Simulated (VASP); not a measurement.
**HgTe: single point with PBE+D3(BJ)**

HgTe, a slab with vacuum:

```
Hg Te
1.0
     5.02293    0.00000    0.00000
    -2.51146    4.34998    0.00000
     0.00000    0.00000   28.00000
Hg Te
1 1
Cartesian
  0.0000 2.9000 14.1111
  2.5115 1.4500 13.8889
```

This cell differs from its parent crystal: biaxial strain +0.070, then relaxed in part.

* Program: VASP 6.6.1
* Task: single point
* Functional: PBE
* Dispersion: D3(BJ)
* Potentials or basis: VASP PAW PBE potentials, release 64 (Hg, Te)
* Cutoff: 400 eV
* k mesh: 9 × 9 × 1
* Occupations: gaussian, width 0.01 eV
* Spin: no spin polarisation

* Band gap on the k mesh: zero (bands 9 and 10 overlap by 0.08 eV)
* Dispersion energy per atom: -0.130 eV

Forces on the atoms (eV/Å):
```
Hg   0.000  0.000 -0.003
Te   0.000  0.000  0.003
```

Levels at points of the mesh, in eV from the Fermi level:
| k point | band 6 | band 7 | band 8 | band 9 | band 10 | band 11 | band 12 | band 13 |
| --- | --- | --- | --- | --- | --- | --- | --- | --- |
| (0.00, 0.00, 0.00) | -5.72 | -1.27 | -0.52 | -0.08 | -0.08 | 4.71 | 5.12 | 5.12 |

Wall time 2.7 min on 1 thread of Intel Xeon 8481C, with other jobs on the host, peak memory 0.58 GiB.

Caveat: the cell differs from its parent crystal (biaxial strain +0.070, then relaxed in part); spin-orbit coupling is left out, which moves the levels of the heavy elements.
